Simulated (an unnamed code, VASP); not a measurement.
# KZn3: VASP beside the unnamed code

```
CELL_PARAMETERS angstrom
4.66412 0.00000 0.00000
0.00000 4.66412 0.00000
0.00000 0.00000 4.66412
ATOMIC_POSITIONS crystal
K 0.00000 0.00000 0.00000
Zn 0.00000 0.50000 0.50000
Zn 0.50000 0.00000 0.50000
Zn 0.50000 0.50000 0.00000
```

Alike in both runs: functional PBE; k mesh 10 × 10 × 10; occupations gaussian, width 0.1 eV; no spin polarisation.

The unnamed code relaxed the structure, and its values are those at the end. VASP's run is a single point on that final structure, the one shown.

```csv
,VASP,unnamed code
version,VASP 6.6.1,unnamed code
potentials or method,"VASP PAW PBE potentials, release 64 (K_sv, Zn)","scalar-relativistic, plane waves, PAW"
plane-wave cutoff (eV),520,420
valence electrons in the cell,45,45
```

The unnamed code gave:

```
gap on the k mesh at the Fermi level (eV) : none
pressure (GPa)                            : 0.0
```

**Question.** Which values does VASP return?

**Answer.** gap on the k mesh at the Fermi level (eV): none; pressure (GPa): 0.1.

A gap of «none» marks a metal or a gap that the smearing closes.

Run times:

- unnamed code: 19 s of wall time on 1 thread of an Intel Xeon 6975P-C (Granite Rapids), started by `dft run input.yaml --threads 1 --pin off --max-ram 2560MiB --backend cpu --events-out ev --progress --plain --runs-dir out`.

Each run was timed once on a shared host, so it is rough. The unnamed code's time covers its whole relaxation, of 4 steps. The unnamed code was a development build. These times show the scale of the cost.
